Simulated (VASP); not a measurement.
Runs of VASP 6.6.1 on Sb. It takes space group Im-3m (No. 229, cubic). Conventional cell: a = 3.792 Å, b = 3.792 Å, c = 3.792 Å, α = 90.00°, β = 90.00°, γ = 90.00°. Sb (site symmetry m-3m) has 14 Sb at 3.28 to 3.79 Å within 4.3 Å. This isn't the form of Sb at room conditions, which is rhombohedral.

```csv
task,level,potentials or basis,cutoff (eV),gap on the mesh (eV),pressure (GPa)
single point,r2SCAN,"VASP PAW PBE potentials, release 64 (Sb)",550,none,-0.8
electric field gradients,r2SCAN,"VASP PAW PBE potentials, release 64 (Sb)",440,none,-0.8
single point,r2SCAN+D4,"VASP PAW PBE potentials, release 64 (Sb)",550,none,-1.8
single point,LDA,"VASP PAW LDA potentials, release 64 (Sb)",500,none,(a)
```

Alike in all rows: no spin polarisation; cell as given; k mesh 17 × 17 × 17; smearing fermi-dirac 0.05 eV.

**Question.** Estimate the missing entries.

**Answer.** (a) -4.0.

Caveats: spin-orbit coupling is left out, which moves the levels of the heavy elements; an odd number of electrons without spin polarisation forces a metal; a magnetic or distorted state may lie lower; the PAW data sets were made with another functional, which shifts forces and pressure a little (at least some runs); the cell stands under tension (at least some runs).

A k mesh can miss the band edges, and the runs leave out spin-orbit coupling on Sb.

A gap of «none» marks levels without a gap at the run's occupations.

Run times: 4 timed runs behind this took 12 to 99 s of wall time each, on one MPI rank of Intel Xeon (Emerald Rapids) or Intel Xeon 8481C. For example: LDA single point, 12 s; r2SCAN+D4 single point, 87 s; r2SCAN single point, 99 s. Launch command: `mpirun -np 1 vasp_std > vasp.out`. The times give a sense of scale, and aren't a controlled comparison. The hosts were shared with other jobs.
